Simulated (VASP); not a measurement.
HfB:

```
CELL_PARAMETERS angstrom
0.00000 2.45500 2.45500
2.45500 0.00000 2.45500
2.45500 2.45500 0.00000
ATOMIC_POSITIONS crystal
Hf 0.00000 0.00000 0.00000
B 0.50000 0.50000 0.50000
```

- Program: VASP 6.6.1
- Task: relaxation of cell and atoms
- Functional: PBE
- Potentials or basis: VASP PAW PBE potentials, release 64 (Hf_pv, B)
- Cutoff: 500 eV
- k mesh: 9 × 9 × 9
- Occupations: fermi-dirac, width 0.1 eV
- Spin: no spin polarisation

At the start: pressure -7.3 GPa; volume 14.80 Å³/atom.

How do energy, volume and symmetry change on relaxing?

Over 3 steps the energy falls by 15.8 meV/atom and the volume is 14.13 Å³/atom (-4.5 %); space group Fm-3m (No. 225, to 0.1 Å) before and after.

The path:
| step | energy change (eV) | largest force (eV/Å) | pressure (GPa) | volume (Å³) |
| --- | --- | --- | --- | --- |
| 1 | 0.0000 | 0.0000 | -7.30 | 29.59 |
| 2 | 0.0125 | 0.0000 | 10.15 | 26.80 |
| 3 | -0.0317 | 0.0000 | -0.08 | 28.27 |

Final structure:
```
Hf B
1.0
     0.00000    2.41784    2.41784
     2.41784    0.00000    2.41784
     2.41784    2.41784    0.00000
Hf B
1 1
Cartesian
  0.0000 0.0000 0.0000
  2.4178 2.4178 2.4178
```

Caveat: an odd number of electrons without spin polarisation forces a metal; a magnetic or distorted state may lie lower.

Time and hardware: the PBE cell relaxation behind this (2 atoms in its input) needed 33 s on one MPI rank of Intel Xeon 8481C. Launch command: `mpirun -np 1 vasp_std > vasp.out`. The host was shared with other jobs, which can slow a run.
